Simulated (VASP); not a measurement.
# Ru (P6_3/mmc) in VASP: a series of runs, part 3 of 3

VASP 6.6.1.

## 7. Single point, r2SCAN (12.96 Å³/atom)

This run uses another cell than the first one, of 12.96 Å³/atom.

POSCAR

```
Ru
1.0
    2.6693763833      0.0000000000      0.0000000000
   -1.3346881916      2.3117477602      0.0000000000
    0.0000000000      0.0000000000      4.2003593354
Ru
2
Direct
    0.3333333333      0.6666666667      0.2500000000
    0.6666666667      0.3333333333      0.7500000000
```

INCAR.step1

```
PREC = Accurate
ENCUT = 550
ISMEAR = -1
SIGMA = 0.1
LREAL = F
LASPH = T
NELM = 120
NBANDS = 21
GGA = PE
ALGO = Normal
EDIFF = 1E-5
LWAVE = T
LCHARG = F
GGA_COMPAT = F
```

INCAR.step2

```
PREC = Accurate
ENCUT = 550
EDIFF = 1E-6
ISMEAR = -1
SIGMA = 0.1
LREAL = F
LASPH = T
NELM = 120
ALGO = Normal
ISIF = 2
LWAVE = F
LCHARG = F
METAGGA = R2SCAN
LMIXTAU = T
NBANDS = 21
ISTART = 1
GGA_COMPAT = F
```

KPOINTS

```
Automatic mesh
0
Gamma
  22 22 12
```

Potentials or basis: VASP PAW PBE potentials, release 64 (Ru_pv).

Run with:

```sh
> cat potpaw_PBE.64/Ru_pv/POTCAR > POTCAR
> cp INCAR.step1 INCAR
> mpirun -np 1 vasp_std > vasp.out
> cp INCAR.step2 INCAR
> mpirun -np 1 vasp_std > vasp.out
```

OUTCAR:

```text
PREC = Accurate
   ENCUT = 550
   EDIFF = 1E-6
   ISMEAR = -1
   LREAL = F
   LASPH = T
   NELM = 120
   ISIF = 2
   METAGGA = R2SCAN
   ISTART = 1

 ion  position               nearest neighbor table
   1  0.333  0.667  0.250-   2 2.60   2 2.60   2 2.60   2 2.60   2 2.60   2 2.60
   2  0.667  0.333  0.750-   1 2.60   1 2.60   1 2.60   1 2.60   1 2.60   1 2.60

  LATTYP: Found a hexagonal cell.
 ALAT       =     2.6693763833
 C/A-ratio  =     1.5735358122

  Lattice vectors:

 A1 = (   2.6693763833,   0.0000000000,   0.0000000000)
 A2 = (  -1.3346881916,   2.3117477602,   0.0000000000)
 A3 = (   0.0000000000,   0.0000000000,   4.2003593354)

Analysis of symmetry for initial positions (statically):
=====================================================================
 Subroutine PRICEL returns:
 Original cell was already a primitive cell.

 Routine SETGRP: Setting up the symmetry group for a
 hexagonal supercell.

 Subroutine GETGRP returns: Found 24 space group operations
 (whereof 12 operations were pure point group operations)
 out of a pool of 24 trial point group operations.

The static configuration has the point symmetry D_3d.
 The point group associated with its full space group is D_6h.

Analysis of symmetry for dynamics (positions and initial velocities):
=====================================================================
 Subroutine PRICEL returns:
 Original cell was already a primitive cell.

 Routine SETGRP: Setting up the symmetry group for a
 hexagonal supercell.

 Subroutine GETGRP returns: Found 24 space group operations
 (whereof 12 operations were pure point group operations)
 out of a pool of 24 trial point group operations.

The dynamic configuration has the point symmetry D_3d.
 The point group associated with its full space group is D_6h.

 Subroutine INISYM returns: Found 24 space group operations
 (whereof 12 operations are pure point group operations),
 and found     1 'primitive' translations

----------------------------------------------------------------------------------------

                                     Primitive cell

  volume of cell :      25.9201

  direct lattice vectors                    reciprocal lattice vectors
     2.669376383  0.000000000  0.000000000     0.374619333  0.216286573  0.000000000
    -1.334688192  2.311747760  0.000000000     0.000000000  0.432573145  0.000000000
     0.000000000  0.000000000  4.200359335     0.000000000  0.000000000  0.238074869

  length of vectors
     2.669376383  2.669376383  4.200359335     0.432573145  0.432573145  0.238074869

  position of ions in fractional coordinates (direct lattice)
     0.333333333  0.666666667  0.250000000
     0.666666667  0.333333333  0.750000000

  ion indices of the primitive-cell ions
   primitive index   ion index
                 1           1
                 2           2

----------------------------------------------------------------------------------------

 KPOINTS: Automatic mesh

Automatic generation of k-mesh.
 Grid dimensions read from file:
 generate k-points for:   22   22   12

 Generating k-lattice:

  Cartesian coordinates                     Fractional coordinates (reciprocal lattice)
     0.017028151  0.009831208  0.000000000     0.045454545  0.000000000  0.000000000
     0.000000000  0.019662416  0.000000000     0.000000000  0.045454545  0.000000000
     0.000000000  0.000000000  0.019839572     0.000000000  0.000000000  0.083333333

  Length of vectors
     0.019662416  0.019662416  0.019839572

  Shift w.r.t. Gamma in fractional coordinates (k-lattice)
     0.000000000  0.000000000  0.000000000

 Subroutine IBZKPT returns following result:
 ===========================================

 Found    364 irreducible k-points:

 Following reciprocal coordinates:
            Coordinates               Weight
  0.000000  0.000000  0.000000      1.000000
  0.045455 -0.000000  0.000000      6.000000
  0.090909 -0.000000  0.000000      6.000000
  0.136364  0.000000  0.000000      6.000000
  0.181818 -0.000000  0.000000      6.000000
  0.227273 -0.000000  0.000000      6.000000
[... 16 lines left out ...]
  0.090909  0.090909  0.000000      6.000000
  0.136364  0.090909  0.000000     12.000000
 [... further k-points ...]
   k-points           NKPTS =    364   k-points in BZ     NKDIM =    364   number of bands    NBANDS=     21
   number of dos      NEDOS =    301   number of ions     NIONS =      2
   total plane-waves  NPLWV =  12800
   dimension x,y,z NGX =    20 NGY =   20 NGZ =   32
   dimension x,y,z NGXF=    40 NGYF=   40 NGZF=   64
   ions per type =               2
   NGX,Y,Z   is equivalent  to a cutoff of  12.46, 12.46, 12.67 a.u.
   NGXF,Y,Z  is equivalent  to a cutoff of  24.91, 24.91, 25.33 a.u.
 SYSTEM =  unknown system
   PREC   = accura    normal or accurate (medium, high low for compatibility)
   ISTART =      1    job   : 0-new  1-cont  2-samecut
   ICHARG =      0    charge: 1-file 2-atom 10-const
   ISPIN  =      1    spin polarized calculation?
   LNONCOLLINEAR =      F non collinear calculations
   LSORBIT =      F    spin-orbit coupling
   LASPH  =      T    aspherical Exc in radial PAW
   ENCUT  =  550.0 eV  40.42 Ry    6.36 a.u.   5.10  5.10  8.03*2*pi/ulx,y,z
   NELM   =    120;   NELMIN=  2; NELMDL=  0     # of ELM steps
   EDIFF  = 0.1E-05   stopping-criterion for ELM
   LREAL  =      F    real-space projection
   EDIFFG = 0.1E-04   stopping-criterion for IOM
   NSW    =      0    number of steps for IOM
   IBRION =     -1    ionic relax: 0-MD 1-quasi-New 2-CG
   NFREE  =      0    steps in history (QN), initial steepest desc. (CG)
   ISIF   =      2    stress and relaxation
   ISYM   =      2    0-nonsym 1-usesym 2-fastsym
   POTIM  = 0.5000    time-step for ionic-motion
   TEBEG  =    0.0;   TEEND  =   0.0 temperature during run
   PSTRESS=    0.0 pullay stress
   NELECT =      28.0000    total number of electrons
   NUPDOWN=      -1.0000    fix difference up-down
   EMIN   =  10.00;   EMAX   =-10.00  energy-range for DOS
   EFERMI =   0.00;   METHOD = LEGACY
   ISMEAR =    -1;   SIGMA  =   0.10  broadening in eV -4-tet -1-fermi 0-gaus
   EFERMI_NEDOS =   21; number of points for ismear=-14 and -15
   IALGO  =     38    algorithm
   IMIX   =      4    mixing-type and parameters
     AMIX     =   0.40;   BMIX     =  1.00
     AMIX_MAG =   1.60;   BMIX_MAG =  1.00
  volume/ion in A,a.u.               =      12.96        87.46
  Fermi-wavevector in a.u.,A,eV,Ry     =   1.679765  3.174296 38.390355  2.821611
  Thomas-Fermi vector in A             =   2.763619
   LORBIT       =      0    0 simple, 1 ext, 2 COOP (PROOUT), +10 PAW based schemes
   METAGGA = R2SCAN    functional components
   LHFCALC =     F    Hartree Fock is set to
   AEXX    =    0.0000 exact exchange contribution
   IVDW    =     0    specifies the selected vdW correction
   LEPSILON=     F    determine dielectric tensor
   LRPA    =     F    only Hartree local field effects (RPA)
 non-spin polarized calculation
  energy-cutoff  :      550.00
  volume of cell :       25.92
 maximum number of plane-waves:       780
   NGX = 11   NGY = 11   NGZ = 17

 number of electron      27.9999992 magnetization

 Free energy of the ion-electron system (eV)
  ---------------------------------------------------
  ext. energy  EPLUGINS =         0.00000000
  ---------------------------------------------------
  free energy    TOTEN  =       -50.82114657 eV

  energy without entropy =      -50.77519342  energy(sigma->0) =      -50.79817000

 E-fermi :  13.6113     XC(G=0): -15.7413

 val. band max:       13.6110451269   @ k =   0.2727   0.0000   0.3333
 cond. band min:      13.6233874796   @ k =   0.4091   0.1364   0.3333
 fundamental gap:      0.0123423527
 Fermi energy:        13.6112997810

 k-point     1 :       0.0000    0.0000    0.0000
  band No.  band energies     occupation
      1     -31.6984      2.00000
      2     -30.5283      2.00000
      3     -30.5283      2.00000
      4     -30.3114      2.00000
      5     -30.3114      2.00000
      6     -30.2487      2.00000
[... 13 lines left out ...]
     20      22.0214      0.00000
     21      25.1206      0.00000
[... 529 lines left out ...]
 k-point    24 :       0.1364    0.0909    0.0000
  band No.  band energies     occupation
      1     -31.5393      2.00000
      2     -30.8162      2.00000
      3     -30.7179      2.00000
      4     -30.5573      2.00000
      5     -30.3758      2.00000
      6     -30.3286      2.00000
[... 13 lines left out ...]
     20      22.0214      0.00000
     21      24.8544      0.00000

 [... further k-points ...]

------------------------ aborting loop because EDIFF is reached ----------------------------------------

  FORCE on cell =-STRESS in cart. coord.  units (eV):
  Direction    XX          YY          ZZ          XY          YZ          ZX
  --------------------------------------------------------------------------------------
  -------------------------------------------------------------------------------------
  Total        2.6364326      2.6364326      2.9953562      0.0000000     -0.0000000      0.0000000
  in kB      162.9635756    162.9635756    185.1494162      0.0000000     -0.0000000      0.0000000
  external PRESSURE =     170.3588558 kB  Pullay stress =       0.0000000 kB

 VOLUME and BASIS-vectors are now :
 -----------------------------------------------------------------------------
  energy-cutoff  :      550.00
  volume of cell :       25.92
      direct lattice vectors                 reciprocal lattice vectors
     2.669376383  0.000000000  0.000000000     0.374619333  0.216286573  0.000000000
    -1.334688192  2.311747760  0.000000000     0.000000000  0.432573145  0.000000000
     0.000000000  0.000000000  4.200359335     0.000000000  0.000000000  0.238074869

 POSITION                                       TOTAL-FORCE (eV/Angst)
 -----------------------------------------------------------------------------------
     -0.00000      1.54117      1.05009        -0.000000     -0.000000      0.000000
      1.33469      0.77058      3.15027         0.000000      0.000000      0.000000
 -----------------------------------------------------------------------------------
    total drift:                               -0.000000      0.000000     -0.000000

  FREE ENERGIE OF THE ION-ELECTRON SYSTEM (eV)
  ---------------------------------------------------
  free  energy   TOTEN  =       -50.8211465732 eV

  energy  without entropy=      -50.7751934201  energy(sigma->0) =      -50.79817000
```

OUTCAR.step1:

```text
PREC = Accurate
   ENCUT = 550
   ISMEAR = -1
   LREAL = F
   LASPH = T
   NELM = 120
[... 797 lines left out ...]
 -----------------------------------------------------------------------------------
     -0.00000      1.54117      1.05009        -0.000000      0.000000      0.000000
      1.33469      0.77058      3.15027         0.000000     -0.000000      0.000000
 -----------------------------------------------------------------------------------
    total drift:                               -0.000000      0.000000     -0.000000

  FREE ENERGIE OF THE ION-ELECTRON SYSTEM (eV)
  ---------------------------------------------------
  free  energy   TOTEN  =       -18.3904176952 eV

  energy  without entropy=      -18.3422975726  energy(sigma->0) =      -18.36635763
```

OSZICAR.step1:

```text
N       E                     dE             d eps       ncg     rms          rms(c)
DAV:   1     0.297937675627E+03    0.29794E+03   -0.18109E+04 15312   0.156E+03
DAV:   2    -0.135187641720E+02   -0.31146E+03   -0.30201E+03 15668   0.458E+02
DAV:   3    -0.196333738647E+02   -0.61146E+01   -0.60781E+01 18033   0.717E+01
DAV:   4    -0.196773510270E+02   -0.43977E-01   -0.43901E-01 18938   0.588E+00
DAV:   5    -0.196779234929E+02   -0.57247E-03   -0.56836E-03 17229   0.620E-01    0.199E+01
DAV:   6    -0.184871086347E+02    0.11908E+01   -0.25672E+00 17713   0.158E+01    0.600E+00
DAV:   7    -0.183990180596E+02    0.88091E-01   -0.48760E-01 17508   0.534E+00    0.116E+00
DAV:   8    -0.183907046691E+02    0.83134E-02   -0.17419E-02 16688   0.124E+00    0.366E-01
DAV:   9    -0.183904099428E+02    0.29473E-03   -0.56593E-04 17663   0.256E-01    0.363E-02
DAV:  10    -0.183904176952E+02   -0.77524E-05   -0.43299E-05 16635   0.684E-02
   1 F= -.18390418E+02 E0= -.18366358E+02  d E =-.481201E-01
```

Wall time 9.4 min (1 thread of Oxide Virtual Turin-like, shared host); peak memory 0.25 GiB.

Results:

```yaml
Free_energy: -50.8211 eV
Pressure: 17.0 GPa
Band_gap_on_the_k_mesh: zero (bands 14 and 15 overlap by 3.59 eV)
```

Caveat: the cell stands under pressure; the PAW data sets were made with another functional, which shifts forces and pressure a little.

## 8. Summary

| potentials or basis | cell | k mesh | cutoff (eV) | smearing | gap on the mesh (eV) | pressure (GPa) |
| --- | --- | --- | --- | --- | --- | --- |
| VASP PAW PBE potentials, release 64 (Ru_sv) | a = 2.706, b = 2.706, c = 4.258 Å, angles 90.0, 90.0, 120.0°, 2 atoms | 13 × 13 × 8 | 620 | fermi-dirac 0.3 eV | none | 2.4 |
| VASP PAW PBE potentials, release 64 (Ru_sv) | a = 2.706, b = 2.706, c = 4.258 Å, angles 90.0, 90.0, 120.0°, 2 atoms | 13 × 13 × 8 | 620 | fermi-dirac 0.1 eV | none | 0.1 |
| VASP PAW PBE potentials, release 64 (Ru_sv) | a = 2.706, b = 2.706, c = 4.258 Å, angles 90.0, 90.0, 120.0°, 2 atoms | 13 × 13 × 8 | 620 | fermi-dirac 0.01 eV | none | -0.1 |
| VASP PAW PBE potentials, release 64 (Ru_pv) | a = 2.593, b = 2.593, c = 4.080 Å, angles 90.0, 90.0, 120.0°, 2 atoms | 22 × 22 × 12 | 550 | fermi-dirac 0.1 eV | none | 61.1 |
| VASP PAW PBE potentials, release 64 (Ru_pv) | a = 2.632, b = 2.632, c = 4.141 Å, angles 90.0, 90.0, 120.0°, 2 atoms | 22 × 22 × 12 | 550 | fermi-dirac 0.1 eV | none | 36.6 |
| VASP PAW PBE potentials, release 64 (Ru_pv) | a = 2.669, b = 2.669, c = 4.200 Å, angles 90.0, 90.0, 120.0°, 2 atoms | 22 × 22 × 12 | 550 | fermi-dirac 0.1 eV | none | 17.0 |

Alike in all rows: task single point; level r2SCAN; no spin polarisation.

Caveats: the PAW data sets were made with another functional, which shifts forces and pressure a little; an empty level that is flat over the whole mesh can mark a ghost state of the potentials, or a narrow d or f band (at least some runs); the cell stands under pressure (at least some runs); so wide a smearing shifts energies and pressures (at least some runs); the stress differs along the axes, from 59 to 65 GPa (at least some runs).

Total energies depend on the potentials used, so only differences within one code and one set of settings carry meaning.

The gap in the log of VASP goes by the Fermi energy; the results here count the filled bands.